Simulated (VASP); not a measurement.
# Nd2ScCl2 (P-3m1) in VASP: further runs, part 2 of 2

VASP 6.6.1. Earlier steps stand in the parts before.

### 3 Single point, PBE

This run uses another cell than the first one, of 28.80 Å³/atom.

INCAR

```
PREC     = Accurate       # precision mode
ENCUT    = 500            # plane-wave cutoff, eV
EDIFF    = 1E-6           # SCF threshold, eV
ISMEAR   = 0              # smearing method
SIGMA    = 0.1            # smearing width, eV
LREAL    = F              # projectors in reciprocal space
LASPH    = T              # aspherical terms in the spheres
NELM     = 200            # most SCF steps
ALGO     = Normal         # electronic algorithm
ISIF     = 2              # what is computed and relaxed
LWAVE    = F              # write WAVECAR
LCHARG   = T              # write CHGCAR
GGA      = PE             # functional
LELF     = T              # ELF
LVHAR    = T            
NBANDS   = 32             # bands
GGA_COMPAT= F            
LMAXMIX  = 6              # l up to which the mixer works
```

KPOINTS

```
Automatic mesh
0
Gamma
  6 6 2
```

POSCAR

```
Nd2ScCl2
1.0
    4.6093740200      0.0000000000      0.0000000000
   -2.3046870100      3.9918350000      0.0000000000
    0.0000000000      0.0000000000      7.8258138300
Nd Sc Cl
2 1 2
Direct
    0.3333333300      0.6666666700      0.6200000000
    0.6666666700      0.3333333300      0.3800000000
    0.0000000000      0.0000000000      0.0000000000
    0.3333333300      0.6666666700      0.2599999900
    0.6666666700      0.3333333300      0.7400000100
```

Potentials or basis: VASP PAW PBE potentials, release 64 (Nd_3, Sc_sv, Cl), 4f in core.

Command:

```console
$ cat potpaw_PBE.64/Nd_3/POTCAR potpaw_PBE.64/Sc_sv/POTCAR potpaw_PBE.64/Cl/POTCAR > POTCAR
$ mpirun -np 1 vasp_std > vasp.out
```

OUTCAR:

```text
PREC = Accurate
   ENCUT = 500
   EDIFF = 1E-6
   ISMEAR = 0
   LREAL = F
   LASPH = T
   NELM = 200
   ISIF = 2
   GGA = PE

 ion  position               nearest neighbor table
   1  0.333  0.667  0.620-   4 2.82   5 2.82   5 2.82   5 2.82   2 3.26   2 3.26   2 3.26
   2  0.667  0.333  0.380-   5 2.82   4 2.82   4 2.82   4 2.82   1 3.26   1 3.26   1 3.26
   3  0.000  0.000  0.000-
   4  0.333  0.667  0.260-   1 2.82   2 2.82   2 2.82   2 2.82
   5  0.667  0.333  0.740-   2 2.82   1 2.82   1 2.82   1 2.82

  LATTYP: Found a hexagonal cell.
 ALAT       =     4.6093740200
 C/A-ratio  =     1.6978040393

  Lattice vectors:

 A1 = (   4.6093740200,   0.0000000000,   0.0000000000)
 A2 = (  -2.3046870100,   3.9918350000,   0.0000000000)
 A3 = (   0.0000000000,   0.0000000000,   7.8258138300)

Analysis of symmetry for initial positions (statically):
[... 165 lines left out ...]
  free energy    TOTEN  =       -21.28943472 eV

  energy without entropy =      -21.25588112  energy(sigma->0) =      -21.27265792

 E-fermi :   4.1690     XC(G=0):  -9.2851

 val. band max:        4.1176606568   @ k =   0.5000   0.0000   0.5000
 cond. band min:       4.1846167542   @ k =   0.3333   0.1667   0.0000
 fundamental gap:      0.0669560974
 Fermi energy:         4.1689728451

 k-point     1 :       0.0000    0.0000    0.0000
  band No.  band energies     occupation
      1     -46.6201      2.00000
      2     -34.0461      2.00000
      3     -33.7922      2.00000
      4     -25.2390      2.00000
      5     -25.2390      2.00000
      6     -25.2246      2.00000
[... 479 lines left out ...]
     31       6.2728      0.00000
     32       6.2728      0.00000

------------------------ aborting loop because EDIFF is reached ----------------------------------------

  FORCE on cell =-STRESS in cart. coord.  units (eV):
  Direction    XX          YY          ZZ          XY          YZ          ZX
  --------------------------------------------------------------------------------------
  -------------------------------------------------------------------------------------
  Total        0.6623785      0.6623785      0.6319974     -0.0000000      0.0000000      0.0000000
  in kB        7.3700897      7.3700898      7.0320477     -0.0000000      0.0000000      0.0000000
  external PRESSURE =       7.2574091 kB  Pullay stress =       0.0000000 kB

 VOLUME and BASIS-vectors are now :
 -----------------------------------------------------------------------------
  energy-cutoff  :      500.00
  volume of cell :      143.99
      direct lattice vectors                 reciprocal lattice vectors
     4.609374020  0.000000000  0.000000000     0.216949199  0.125255678  0.000000000
    -2.304687010  3.991835000  0.000000000     0.000000000  0.250511356  0.000000000
     0.000000000  0.000000000  7.825813830     0.000000000  0.000000000  0.127782237

 POSITION                                       TOTAL-FORCE (eV/Angst)
 -----------------------------------------------------------------------------------
     -0.00000      2.66122      4.85200         0.000000     -0.000000      2.153399
      2.30469      1.33061      2.97381        -0.000000      0.000000     -2.153399
      0.00000      0.00000      0.00000        -0.000000      0.000000     -0.000000
     -0.00000      2.66122      2.03471         0.000000     -0.000000     -0.071358
      2.30469      1.33061      5.79110        -0.000000      0.000000      0.071358
 -----------------------------------------------------------------------------------
    total drift:                                0.000000      0.000000      0.000000

  FREE ENERGIE OF THE ION-ELECTRON SYSTEM (eV)
  ---------------------------------------------------
  free  energy   TOTEN  =       -21.2894347175 eV

  energy  without entropy=      -21.2558811191  energy(sigma->0) =      -21.27265792
```

OSZICAR:

```text
N       E                     dE             d eps       ncg     rms          rms(c)
DAV:   1     0.486607663421E+03    0.48661E+03   -0.19598E+04   896   0.131E+03
DAV:   2     0.283809336828E+02   -0.45823E+03   -0.44343E+03   936   0.401E+02
DAV:   3    -0.230418616013E+02   -0.51423E+02   -0.49100E+02  1544   0.116E+02
[... 11 lines left out ...]
DAV:  15    -0.212894394653E+02    0.60466E-04   -0.12195E-04  1448   0.722E-02    0.197E-02
DAV:  16    -0.212894433587E+02   -0.38934E-05   -0.68148E-06  1320   0.163E-02    0.204E-02
DAV:  17    -0.212894374532E+02    0.59055E-05   -0.63392E-06  1200   0.158E-02    0.121E-02
DAV:  18    -0.212894346418E+02    0.28114E-05   -0.47301E-06  1160   0.132E-02    0.200E-03
DAV:  19    -0.212894347175E+02   -0.75689E-07   -0.20659E-07   680   0.403E-03
   1 F= -.21289435E+02 E0= -.21272658E+02  d E =-.335536E-01
```

stdout:

```text
POSCAR found type information on POSCAR NdScCl
 POSCAR found :  3 types and       5 ions
 scaLAPACK will be used
 LDA part: xc-table for (Slater+PW92), standard interpolation
 POSCAR, INCAR and KPOINTS ok, starting setup
 FFT: planning ... GRIDC
 FFT: planning ... GRID_SOFT
 FFT: planning ... GRID
 WAVECAR not read
 entering main loop
```

It took 52 s on 1 thread of AMD EPYC 9R45 (Zen 5), shared host; peak memory 0.25 GiB.

What came out:

```
Free energy            : -21.2894 eV
Pressure               : 0.7 GPa
Largest force          : 2.153 eV/Å
Band gap on the k mesh : zero (an odd number of electrons rules out a gap without spin polarisation)
```

Forces in eV/Å, atoms in the order of the input:
```
Nd   0.000  0.000  2.153
Nd   0.000  0.000 -2.153
Sc   0.000  0.000  0.000
Cl   0.000  0.000 -0.071
Cl   0.000  0.000  0.071
```

Levels at points of the mesh, in eV from the Fermi level:
```tsv
k point	band 20	band 21	band 22	band 23	band 24	band 25	band 26	band 27	band 28	band 29
(0.00, 0.00, 0.00)	-6.10	-1.95	-0.52	-0.52	-0.16	0.96	0.96	1.11	1.13	1.13
(0.50, 0.00, 0.00)	-5.82	-0.93	-0.44	-0.13	0.16	0.27	0.81	1.02	1.17	1.28
(0.00, 0.00, 0.50)	-5.97	-0.96	-0.78	-0.12	-0.12	0.24	0.38	0.38	0.72	0.72
(0.50, 0.00, 0.50)	-5.82	-0.61	-0.33	-0.05	0.22	0.31	0.83	1.19	1.26	1.31
```

Caveat: the k points lie up to 0.40 Å⁻¹ apart, too coarse for converged energies and pressures of a metal; spin-orbit coupling is left out, which moves the levels of the heavy elements; the 4f electrons are frozen in the core, so they carry no moment and show no levels; an odd number of electrons without spin polarisation forces a metal; a magnetic or distorted state may lie lower; the run has no spin polarisation. With open d or f shells a metallic result of PBE can be an artefact of self-interaction; +U or a hybrid may open a gap.
